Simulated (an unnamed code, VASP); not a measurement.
BN: VASP beside the unnamed code

```xyz
2
Lattice="2.3200 0.0000 0.0000 -1.1600 2.0092 0.0000 0.0000 0.0000 28.0000" Properties=species:S:1:pos:R:3 pbc="T T T"
B     0.0000    1.3395   14.3570
N     1.1600    0.6697   13.6430
```

Alike in both runs: task single point; functional PBE; dispersion D3(BJ); k mesh 12 × 12 × 1; occupations gaussian, width 0.02 eV; no spin polarisation.

|  | VASP | unnamed code |
| --- | --- | --- |
| version | VASP 6.6.1 | unnamed code |
| potentials or method | VASP PAW PBE potentials, release 64 (B, N), cutoff 520 eV | scalar-relativistic, plane waves, PAW |
| valence electrons in the cell | 8 | 8 |

The unnamed code gave:

| Item | Value |
| --- | --- |
| gap on the k mesh at the Fermi level (eV) | none |
| rms of the force components (eV/Å) | 4.588 |

Which values does VASP return?

gap on the k mesh at the Fermi level (eV): none; rms of the force components (eV/Å): 4.568.

Atom by atom the forces differ by 0.020 eV/Å (rms over components). A gap of «none» marks a metal or a gap that the smearing closes.

Time and hardware:

- unnamed code: 4.3 s of wall time on 1 thread of an Arm Neoverse V2, started by `dft run input.yaml --threads 1 --pin off --max-ram 3072MiB --backend cpu --events-out ev --progress --plain --runs-dir out`.

Each time is that of a single run on a host shared with other jobs, which can slow it. A time includes anything else that the run computed. The unnamed code was a development build.
